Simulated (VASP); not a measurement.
A run of VASP 6.6.1 is set up as follows.

File INCAR:

```
ALGO = Normal
EDIFF = 1E-6
EDIFFG = -0.01
ENCUT = 600
GGA = RP
IBRION = 2
ISIF = 3
ISMEAR = -1
LASPH = True
LCHARG = False
LREAL = False
LWAVE = False
NELM = 80
NSW = 80
PREC = Accurate
SIGMA = 0.1
```

Contents of KPOINTS:

```
k-points
0
Gamma
  14 14 8
```

Contents of POSCAR:

```
Co
1.0
    2.5070990085      0.0000000000      0.0000000000
   -1.2535495042      2.1712114311      0.0000000000
    0.0000000000      0.0000000000      4.0686000000
Co
2
Direct
    0.3333333333      0.6666666667      0.2500000000
    0.6666666667      0.3333333333      0.7500000000
```

Potentials or basis: VASP PAW PBE potentials, release 64 (Co).

Run with:

```console
$ cat potpaw_PBE.64/Co/POTCAR > POTCAR
$ mpirun -np 1 vasp_std > vasp.out
```

(1) Predict the band gap on the k mesh.

(2) Estimate the space group after relaxing (to 0.1 Å).

(3) Estimate the relaxed cell.

## Answers

(1) zero (bands 9 and 10 overlap by 1.51 eV).

(2) P6_3/mmc (No. 194).

(3) a = 2.476 Å, b = 2.476 Å, c = 3.988 Å, α = 90.00°, β = 90.00°, γ = 120.00°.

Caveat: the run has no spin polarisation.

Cost: the RPBE cell relaxation behind this (2 atoms in its input) took 76 s of wall time on one MPI rank of Intel Xeon 6975P-C (Granite Rapids). The host was shared, so the time is rough.
